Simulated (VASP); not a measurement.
# Nb2PtSe5 (P3m1) in VASP: a series of runs

The runs below take Nb2PtSe5 through single point, relaxation of cell and atoms, with PBE.

All numbers are computed with VASP 6.6.1; they aren't measurements. Logs are shortened: lines on timing, memory, paths and dates and some standing lists are left out, and cuts for length are marked.

### 1 The cell of the first run

The structure is trigonal, space group P3m1 (No. 156). The conventional cell has a = 3.521 Å, b = 3.521 Å, c = 16.803 Å, α = 90.00°, β = 90.00°, γ = 120.00°. Within 3.6 Å of Nb (site symmetry 3m) lie 6 Se at 2.63 Å and 6 Nb at 3.52 Å. Nb (site symmetry 3m) has 6 Se at 2.61 to 2.65 Å and 6 Nb at 3.52 Å within 3.6 Å. Within 3.2 Å of Pt (site symmetry 3m) lie 6 Se at 2.39 to 3.17 Å. Se (site symmetry 3m) has 3 Nb at 2.63 Å and 10 Se at 3.33 to 3.72 Å within 3.8 Å. Se (site symmetry 3m) has 3 Nb at 2.63 Å and 7 Se at 3.33 to 3.52 Å within 3.6 Å. Within 3.2 Å of Se (site symmetry 3m) lie 3 Pt at 2.39 Å. Within 3.6 Å of Se (site symmetry 3m) lie 3 Nb at 2.65 Å and 3 Pt at 3.17 Å and 7 Se at 3.34 to 3.52 Å. Se (site symmetry 3m) has 3 Nb at 2.61 Å and 7 Se at 3.34 to 3.52 Å within 3.6 Å.

### 2 Single point, PBE

INCAR

```
SYSTEM = Nb2PtSe5
PREC = Accurate ; ENCUT = 520
EDIFF = 1E-6 ; ISMEAR = 0
SIGMA = 0.15 ; LREAL = .False.
LASPH = .True. ; NELM = 80
ALGO = Normal ; ISIF = 2
LWAVE = .False. ; LCHARG = .True.
GGA = PE ; LELF = .True.
LVHAR = .True. ; NBANDS = 43
```

KPOINTS

```
regular mesh
0
Gamma
  4 4 1
  0 0 0
```

POSCAR

```
Nb2PtSe5
1.0
    3.5208047530      0.0000000000      0.0000000000
   -1.7604023765      3.0491063579      0.0000000000
    0.0000000000      0.0000000000     16.8033675368
Nb Pt Se
2 1 5
Direct
    0.3333333333      0.6666666667      0.0983277937
    0.3333333333      0.6666666667      0.4925584957
    0.0000000000      0.0000000000      0.7389505782
    0.0000000000      0.0000000000     -0.0008936794
    0.0000000000      0.0000000000      0.1972094992
    0.3333333333      0.6666666667      0.8135415307
    0.6666666667      0.3333333333      0.5939295173
    0.6666666667      0.3333333333      0.3953762647
```

Potentials or basis: VASP PAW PBE potentials, release 64 (Nb_sv, Pt, Se).

Started as:

```bash
cat potpaw_PBE.64/Nb_sv/POTCAR potpaw_PBE.64/Pt/POTCAR potpaw_PBE.64/Se/POTCAR > POTCAR
mpirun -np 1 vasp_std > vasp.out
```

OUTCAR:

```text
SYSTEM = Nb2PtSe5
   PREC = Accurate
   ENCUT = 520
   EDIFF = 1E-6
   ISMEAR = 0
   LREAL = .False.
   LASPH = .True.
   NELM = 80
   ISIF = 2
   GGA = PE

 ion  position               nearest neighbor table
   1  0.333  0.667  0.098-   5 2.63   5 2.63   5 2.63   4 2.63   4 2.63   4 2.63
   2  0.333  0.667  0.493-   8 2.61   8 2.61   8 2.61   7 2.65   7 2.65   7 2.65
   3  0.000  0.000  0.739-   6 2.39   6 2.39   6 2.39
   4  0.000  0.000  0.999-   1 2.63   1 2.63   1 2.63
   5  0.000  0.000  0.197-   1 2.63   1 2.63   1 2.63
   6  0.333  0.667  0.814-   3 2.39   3 2.39   3 2.39
   7  0.667  0.333  0.594-   2 2.65   2 2.65   2 2.65
   8  0.667  0.333  0.395-   2 2.61   2 2.61   2 2.61

  LATTYP: Found a hexagonal cell.
 ALAT       =     3.5208047530
 C/A-ratio  =     4.7725928348

  Lattice vectors:

 A1 = (   3.5208047530,   0.0000000000,   0.0000000000)
 A2 = (  -1.7604023765,   3.0491063579,   0.0000000000)
 A3 = (   0.0000000000,   0.0000000000,  16.8033675368)

Analysis of symmetry for initial positions (statically):
=====================================================================
 Subroutine PRICEL returns:
 Original cell was already a primitive cell.

 Routine SETGRP: Setting up the symmetry group for a
 hexagonal supercell.

 Subroutine GETGRP returns: Found  6 space group operations
 (whereof  6 operations were pure point group operations)
 out of a pool of 24 trial point group operations.

The static configuration has the point symmetry C_3v.

Analysis of symmetry for dynamics (positions and initial velocities):
=====================================================================
 Subroutine PRICEL returns:
 Original cell was already a primitive cell.

 Routine SETGRP: Setting up the symmetry group for a
 hexagonal supercell.

 Subroutine GETGRP returns: Found  6 space group operations
 (whereof  6 operations were pure point group operations)
 out of a pool of 24 trial point group operations.

The dynamic configuration has the point symmetry C_3v.

 Subroutine INISYM returns: Found  6 space group operations
 (whereof  6 operations are pure point group operations),
 and found     1 'primitive' translations

----------------------------------------------------------------------------------------

                                     Primitive cell

  volume of cell :     180.3893

  direct lattice vectors                    reciprocal lattice vectors
     3.520804753  0.000000000  0.000000000     0.284025974  0.163982473  0.000000000
    -1.760402377  3.049106358  0.000000000     0.000000000  0.327964945  0.000000000
     0.000000000  0.000000000 16.803367537     0.000000000  0.000000000  0.059511880

  length of vectors
     3.520804753  3.520804753 16.803367537     0.327964945  0.327964945  0.059511880

  position of ions in fractional coordinates (direct lattice)
     0.333333333  0.666666667  0.098327794
     0.333333333  0.666666667  0.492558496
     0.000000000  0.000000000  0.738950578
     0.000000000  0.000000000  0.999106321
     0.000000000  0.000000000  0.197209499
     0.333333333  0.666666667  0.813541531
     0.666666667  0.333333333  0.593929517
     0.666666667  0.333333333  0.395376265

  ion indices of the primitive-cell ions
   primitive index   ion index
                 1           1
                 2           2
                 3           3
                 4           4
                 5           5
                 6           6
                 7           7
                 8           8

----------------------------------------------------------------------------------------

 KPOINTS: regular mesh

Automatic generation of k-mesh.
 Grid dimensions read from file:
 generate k-points for:    4    4    1

 Generating k-lattice:

  Cartesian coordinates                     Fractional coordinates (reciprocal lattice)
     0.071006494  0.040995618  0.000000000     0.250000000 -0.000000000  0.000000000
     0.000000000  0.081991236  0.000000000     0.000000000  0.250000000  0.000000000
     0.000000000  0.000000000  0.059511880     0.000000000  0.000000000  1.000000000

  Length of vectors
     0.081991236  0.081991236  0.059511880

  Shift w.r.t. Gamma in fractional coordinates (k-lattice)
     0.000000000  0.000000000  0.000000000

 Subroutine IBZKPT returns following result:
 ===========================================

 Found      4 irreducible k-points:

 Following reciprocal coordinates:
            Coordinates               Weight
  0.000000  0.000000  0.000000      1.000000
  0.250000  0.000000  0.000000      6.000000
  0.500000  0.000000  0.000000      3.000000
  0.250000  0.250000  0.000000      6.000000
   k-points           NKPTS =      4   k-points in BZ     NKDIM =      4   number of bands    NBANDS=     43
   number of dos      NEDOS =    301   number of ions     NIONS =      8
   total plane-waves  NPLWV =  98784
   dimension x,y,z NGX =    28 NGY =   28 NGZ =  126
   dimension x,y,z NGXF=    56 NGYF=   56 NGZF=  252
   ions per type =               2   1   5
   NGX,Y,Z   is equivalent  to a cutoff of  13.22, 13.22, 12.47 a.u.
   NGXF,Y,Z  is equivalent  to a cutoff of  26.44, 26.44, 24.93 a.u.
 SYSTEM =  Nb2PtSe5
   PREC   = accura    normal or accurate (medium, high low for compatibility)
   ISTART =      0    job   : 0-new  1-cont  2-samecut
   ICHARG =      2    charge: 1-file 2-atom 10-const
   ISPIN  =      1    spin polarized calculation?
   LNONCOLLINEAR =      F non collinear calculations
   LSORBIT =      F    spin-orbit coupling
   LASPH  =      T    aspherical Exc in radial PAW
   ENCUT  =  520.0 eV  38.22 Ry    6.18 a.u.   6.55  6.55 31.24*2*pi/ulx,y,z
   NELM   =     80;   NELMIN=  2; NELMDL= -5     # of ELM steps
   EDIFF  = 0.1E-05   stopping-criterion for ELM
   LREAL  =      F    real-space projection
   EDIFFG = 0.1E-04   stopping-criterion for IOM
   NSW    =      0    number of steps for IOM
   IBRION =     -1    ionic relax: 0-MD 1-quasi-New 2-CG
   NFREE  =      0    steps in history (QN), initial steepest desc. (CG)
   ISIF   =      2    stress and relaxation
   ISYM   =      2    0-nonsym 1-usesym 2-fastsym
   POTIM  = 0.5000    time-step for ionic-motion
   TEBEG  =    0.0;   TEEND  =   0.0 temperature during run
   PSTRESS=    0.0 pullay stress
   NELECT =      66.0000    total number of electrons
   NUPDOWN=      -1.0000    fix difference up-down
   EMIN   =  10.00;   EMAX   =-10.00  energy-range for DOS
   EFERMI =   0.00;   METHOD = LEGACY
   ISMEAR =     0;   SIGMA  =   0.15  broadening in eV -4-tet -1-fermi 0-gaus
   EFERMI_NEDOS =   21; number of points for ismear=-14 and -15
   IALGO  =     38    algorithm
   IMIX   =      4    mixing-type and parameters
     AMIX     =   0.40;   BMIX     =  1.00
     AMIX_MAG =   1.60;   BMIX_MAG =  1.00
  volume/ion in A,a.u.               =      22.55       152.17
  Fermi-wavevector in a.u.,A,eV,Ry     =   1.170898  2.212677 18.653628  1.371003
  Thomas-Fermi vector in A             =   2.307350
   LORBIT       =      0    0 simple, 1 ext, 2 COOP (PROOUT), +10 PAW based schemes
   GGA     = PE    functional components
   LHFCALC =     F    Hartree Fock is set to
   AEXX    =    0.0000 exact exchange contribution
   IVDW    =     0    specifies the selected vdW correction
   LEPSILON=     F    determine dielectric tensor
   LRPA    =     F    only Hartree local field effects (RPA)
 non-spin polarized calculation
 Gauss-broadening in eV      SIGMA  =   0.15
  energy-cutoff  :      520.00
  volume of cell :      180.39
 maximum number of plane-waves:      4911
 NGX is ok and might be reduce to    28
   NGX = 13   NGY = 13   NGZ = 63

 number of electron      66.0000003 magnetization

 Free energy of the ion-electron system (eV)
  ---------------------------------------------------
  ext. energy  EPLUGINS =         0.00000000
  ---------------------------------------------------
  free energy    TOTEN  =       -48.67771273 eV

  energy without entropy =      -48.57286792  energy(sigma->0) =      -48.62529033

 E-fermi :   5.4471     XC(G=0): -10.1787

 val. band max:        5.4372693163   @ k =   0.2500   0.0000   0.0000
 cond. band min:       5.4602142634   @ k =   0.2500   0.2500   0.0000
 fundamental gap:      0.0229449472
 Fermi energy:         5.4470501793

 k-point     1 :       0.0000    0.0000    0.0000
  band No.  band energies     occupation
      1     -49.6338      2.00000
      2     -49.5948      2.00000
      3     -25.6813      2.00000
      4     -25.6761      2.00000
      5     -25.6139      2.00000
      6     -25.6139      2.00000
[... 35 lines left out ...]
     42       8.4071      0.00000
     43       8.4712      0.00000

 k-point     2 :       0.2500    0.0000    0.0000
  band No.  band energies     occupation
      1     -49.6252      2.00000
      2     -49.5862      2.00000
      3     -25.7213      2.00000
      4     -25.6785      2.00000
      5     -25.6576      2.00000
      6     -25.6522      2.00000
[... 35 lines left out ...]
     42       9.0339      0.00000
     43       9.1691      0.00000

 k-point     3 :       0.5000    0.0000    0.0000
  band No.  band energies     occupation
      1     -49.6167      2.00000
      2     -49.5777      2.00000
      3     -25.8264      2.00000
      4     -25.7842      2.00000
      5     -25.6624      2.00000
      6     -25.6339      2.00000
[... 35 lines left out ...]
     42       9.3058      0.00000
     43       9.5383      0.00000

 k-point     4 :       0.2500    0.2500    0.0000
  band No.  band energies     occupation
      1     -49.6167      2.00000
      2     -49.5777      2.00000
      3     -25.7877      2.00000
      4     -25.7453      2.00000
      5     -25.7020      2.00000
      6     -25.6588      2.00000
[... 35 lines left out ...]
     42       9.4905      0.00000
     43       9.6886      0.00000

------------------------ aborting loop because EDIFF is reached ----------------------------------------

  FORCE on cell =-STRESS in cart. coord.  units (eV):
  Direction    XX          YY          ZZ          XY          YZ          ZX
  --------------------------------------------------------------------------------------
  -------------------------------------------------------------------------------------
  Total        0.0127459      0.0127459     -0.0253107     -0.0000000     -0.0000000      0.0000000
  in kB        0.1132059      0.1132059     -0.2248042     -0.0000000     -0.0000000      0.0000000
  external PRESSURE =       0.0005359 kB  Pullay stress =       0.0000000 kB

 VOLUME and BASIS-vectors are now :
 -----------------------------------------------------------------------------
  energy-cutoff  :      520.00
  volume of cell :      180.39
      direct lattice vectors                 reciprocal lattice vectors
     3.520804753  0.000000000  0.000000000     0.284025974  0.163982473  0.000000000
    -1.760402377  3.049106358  0.000000000     0.000000000  0.327964945  0.000000000
     0.000000000  0.000000000 16.803367537     0.000000000  0.000000000  0.059511880

 POSITION                                       TOTAL-FORCE (eV/Angst)
 -----------------------------------------------------------------------------------
     -0.00000      2.03274      1.65224        -0.000000     -0.000000      0.001944
     -0.00000      2.03274      8.27664        -0.000000      0.000000      0.003048
      0.00000      0.00000     12.41686         0.000000      0.000000     -0.063128
      0.00000      0.00000     16.78835         0.000000      0.000000     -0.007771
      0.00000      0.00000      3.31378         0.000000      0.000000     -0.006318
     -0.00000      2.03274     13.67024         0.000000     -0.000000      0.065097
      1.76040      1.01637      9.98002         0.000000      0.000000      0.005672
      1.76040      1.01637      6.64365         0.000000      0.000000      0.001456
 -----------------------------------------------------------------------------------
    total drift:                                0.000001     -0.000000      0.000443

  FREE ENERGIE OF THE ION-ELECTRON SYSTEM (eV)
  ---------------------------------------------------
  free  energy   TOTEN  =       -48.6777127281 eV

  energy  without entropy=      -48.5728679226  energy(sigma->0) =      -48.62529033
```

Wall time 44 s (1 thread of Intel Xeon 6975P-C (Granite Rapids), shared host); peak memory 0.31 GiB.

What came out:

```
Free energy            : -48.6777 eV
Pressure               : 0.0 GPa
Largest force          : 0.065 eV/Å
Band gap on the k mesh : zero (bands 33 and 34 overlap by 1.16 eV)
```

Forces on the atoms (eV/Å):
```
Nb   0.000  0.000  0.002
Nb   0.000  0.000  0.003
Pt   0.000  0.000 -0.063
Se   0.000  0.000 -0.008
Se   0.000  0.000 -0.006
Se   0.000  0.000  0.065
Se   0.000  0.000  0.006
Se   0.000  0.000  0.001
```

Caveat: the k points lie up to 0.52 Å⁻¹ apart, too coarse for converged energies and pressures of a metal; spin-orbit coupling is left out, which moves the levels of the heavy elements; this functional lacks dispersion, which binds the layers, so the pressure and a relaxed spacing across them are unreliable.

[end of part 1 of 2]
